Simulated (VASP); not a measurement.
Li:

```
Li
1.0
     0.00000    2.20200    2.20200
     2.20200    0.00000    2.20200
     2.20200    2.20200    0.00000
Li
1
Direct
  0.00000 0.00000 0.00000
```

This isn't the form of Li at room conditions, which is bcc.

```yaml
Program: VASP 6.6.1
Task: relaxation of cell and atoms
Functional: PBEsol
Dispersion: D3(BJ)
Potentials_or_basis: VASP PAW PBE potentials, release 64 (Li_sv)
Cutoff: 750 eV
k_mesh: 16 × 16 × 16
Occupations: gaussian, width 0.1 eV
Spin: no spin polarisation
```

At the start: pressure -1.9 GPa; volume 21.35 Å³/atom.

How do energy, volume and symmetry change on relaxing?

Over 5 steps the energy falls by 20.3 meV/atom and the volume is 18.32 Å³/atom (-14.2 %); space group Fm-3m (No. 225, to 0.1 Å) before and after.

The path:
```tsv
step	energy change (eV)	largest force (eV/Å)	pressure (GPa)	volume (Å³)
1	0.0000	0.0000	-1.92	21.35
2	-0.0085	0.0000	-1.55	20.57
3	-0.0195	0.0000	-0.46	18.87
4	-0.0203	0.0000	0.05	18.26
5	-0.0203	0.0000	-0.01	18.32
```

Final structure:
```yaml
crystal:
  lattice:
    - [0.00000, 2.09230, 2.09230]
    - [2.09230, 0.00000, 2.09230]
    - [2.09230, 2.09230, 0.00000]
  atoms:
    - { symbol: Li, position: [0.00000, 0.00000, 0.00000] }
```

Caveat: the PAW data sets were made with another functional, which shifts forces and pressure a little.

Time and hardware: the PBEsol+D3(BJ) cell relaxation behind this took 68 s on one MPI rank of Intel Xeon 8481C. Launch command: `mpirun -np 1 vasp_std > vasp.out`. The host was shared, so the time is rough.
